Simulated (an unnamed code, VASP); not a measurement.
## ZrS2: VASP beside the unnamed code

INCAR

```
ALGO = Normal
EDIFF = 1E-8
ENCUT = 400
GGA = PE
GGA_COMPAT = F
ISIF = 2
ISMEAR = -1
LASPH = T
LCHARG = F
LEFG = T
LREAL = F
LWAVE = F
NBANDS = 19
NELM = 120
PREC = Accurate
SIGMA = 0.01
```

Contents of KPOINTS:

```
k-points
0
Gamma
  10 10 5
```

File POSCAR:

```
ZrS2
1.0
    3.6299990406      0.0362999904      0.0362999904
   -1.7835628064      3.1255213896      0.0132867186
    0.0585000000      0.0585000000      5.8500000000
Zr S
1 2
Direct
    0.0000000000      0.0000000000      0.0000000000
    0.3333333333      0.6666666667      0.2492000000
    0.6666666667      0.3333333333      0.7508000000
```

Input for the unnamed code:

```yaml
crystal:
  lattice:
    - [3.6299990406, 0.0362999904, 0.0362999904]
    - [-1.7835628064, 3.1255213896, 0.0132867186]
    - [0.0585, 0.0585, 5.85]
  atoms:
    - { symbol: Zr, position: [0.0, 0.0, 0.0] }
    - { symbol: S, position: [0.3333333333, 0.6666666667, 0.2492] }
    - { symbol: S, position: [0.6666666667, 0.3333333333, 0.7508] }
kpoints:
  mp_grid: { grid: [10, 10, 5] }
scf:
  occupations: { method: fermi_dirac, width: 0.01 }
hamiltonian:
  xc: pbe
  pseudopotentials: { kind: all_electron, datasets: crystal }
output:
  forces: true
  stress: true
  eigenvalues: true
  efg: { contact_densities: true }
```

Change from the starting cell: equal xy, yz and zx shear strains of +2 %, crystal datasets.

Alike in both runs: task electric field gradients; functional PBE; k mesh 10 × 10 × 5; occupations fermi-dirac, width 0.01 eV; no spin polarisation.

```csv
,VASP,unnamed code
version,VASP 6.6.1,unnamed code
potentials or method,"VASP PAW PBE potentials, release 64 (Zr_sv, S), cutoff 400 eV","all-electron PAW with datasets made for the crystal, scalar-relativistic"
```

VASP gave:

| Item | Value |
| --- | --- |
| gap on the k mesh at the Fermi level (eV) | 0.73 |
| pressure (GPa) | 3.0 |
| traceless stress, the component that is largest in VASP (GPa) | -1.56 |
| rms of the force components (eV/Å) | 0.129 |
| size of Vzz on the site where it differs most (V/Å²) | 24.5 |

**Question.** Which values does the unnamed code return?

**Answer.** gap on the k mesh at the Fermi level (eV): 0.73; pressure (GPa): 3.1; traceless stress, the component that is largest in VASP (GPa): -1.56; rms of the force components (eV/Å): 0.127; size of Vzz on the site where it differs most (V/Å²): 24.3.

Atom by atom the forces differ by 0.003 eV/Å (rms over components). The unnamed code ran all-electron here, and VASP with PAW potentials.

Time and hardware:

|  | VASP | unnamed code |
| --- | --- | --- |
| wall time | not given | 44 s |
| run on | 1 core | 1 thread |
| processor | virtual AMD Turin | Arm Neoverse V1 |
| launch command | `mpirun -np 1 vasp_std > vasp.out` | `dft run input.yaml --threads 1 --pin off --max-ram 4096MiB --backend cpu --events-out ev --progress --plain --runs-dir out` |

Each time is that of a single run on a shared host, so it is rough. A run may also have computed things that aren't shown. The unnamed code was a development build. These times show the scale of the cost.
